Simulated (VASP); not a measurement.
**HgTe: single point with r2SCAN**

HgTe:

```
Hg Te
1.0
     0.00000    3.22350    3.22350
     3.22350    0.00000    3.22350
     3.22350    3.22350    0.00000
Hg Te
1 1
Direct
  0.00000 0.00000 0.00000
  0.25000 0.25000 0.25000
```

```
Program             : VASP 6.6.1
Task                : single point
Functional          : r2SCAN
Potentials or basis : VASP PAW PBE potentials, release 64 (Hg, Te)
Cutoff              : 550 eV
k mesh              : 10 × 10 × 10
Occupations         : tetrahedron
Spin                : no spin polarisation
```

```json
{"Pressure": "2.8 GPa", "Band gap on the k mesh": "zero (filled and empty bands touch)"}
```

Levels at points of the mesh, in eV from the Fermi level:
| k point | band 6 | band 7 | band 8 | band 9 | band 10 | band 11 | band 12 | band 13 |
| --- | --- | --- | --- | --- | --- | --- | --- | --- |
| (0.00, 0.00, 0.00) | -7.11 | -0.39 | 0.00 | 0.00 | 0.00 | 4.54 | 4.54 | 4.54 |
| (0.50, 0.00, 0.00) | -6.78 | -5.71 | -1.04 | -1.04 | 0.95 | 5.36 | 5.36 | 7.16 |
| (0.50, 0.50, 0.00) | -6.61 | -5.64 | -2.40 | -2.40 | 2.08 | 2.71 | 8.75 | 9.48 |

It took 3.3 min on 1 thread of Intel Xeon 8481C (shared host), peak memory 0.25 GiB.

Caveat: semilocal functionals underestimate gaps, and a narrow one can read as zero; the PAW data sets were made with another functional, which shifts forces and pressure a little; spin-orbit coupling is left out, which moves the levels of the heavy elements; tetrahedron occupations give inexact forces and stress in metals.
